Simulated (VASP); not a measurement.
A run of VASP 6.6.1:

The input INCAR:

```
  PREC = Accurate
  ENCUT = 400
  EDIFF = 1E-6
  ISMEAR = 0
  SIGMA = 0.01
  LREAL = False
  LASPH = True
  NELM = 120
  ALGO = Normal
  ISIF = 2
  LWAVE = False
  LCHARG = True
  GGA = PE
  LELF = True
  LVHAR = True
  NBANDS = 18
  GGA_COMPAT = False
  NELMDL = -8
```

The input KPOINTS:

```
Automatic mesh
0
Gamma
  1 1 1
```

Contents of POSCAR:

```
P
1.0
   12.0000000000      0.0000000000      0.0000000000
    0.0000000000     12.5000000000      0.0000000000
    0.0000000000      0.0000000000     13.0000000000
P
4
Direct
    0.5650198024      0.5624194186      0.5600188672
    0.5650198024      0.4375805814      0.4399811328
    0.4349801976      0.5624194186      0.4399811328
    0.4349801976      0.4375805814      0.5600188672
```

Potentials or basis: VASP PAW PBE potentials, release 64 (P).

Launch:

```sh
$ cat potpaw_PBE.64/P/POTCAR > POTCAR
$ mpirun -np 1 vasp_gam > vasp.out
```

Hardware: 1 thread of Intel Xeon 8481C, with other jobs on the host.

Problem. Estimate the wall time of this run.

Solution. Run time: 88 s on 1 thread of Intel Xeon 8481C (shared host), peak memory 0.97 GiB. Counts: scf iterations 25, k points 1.
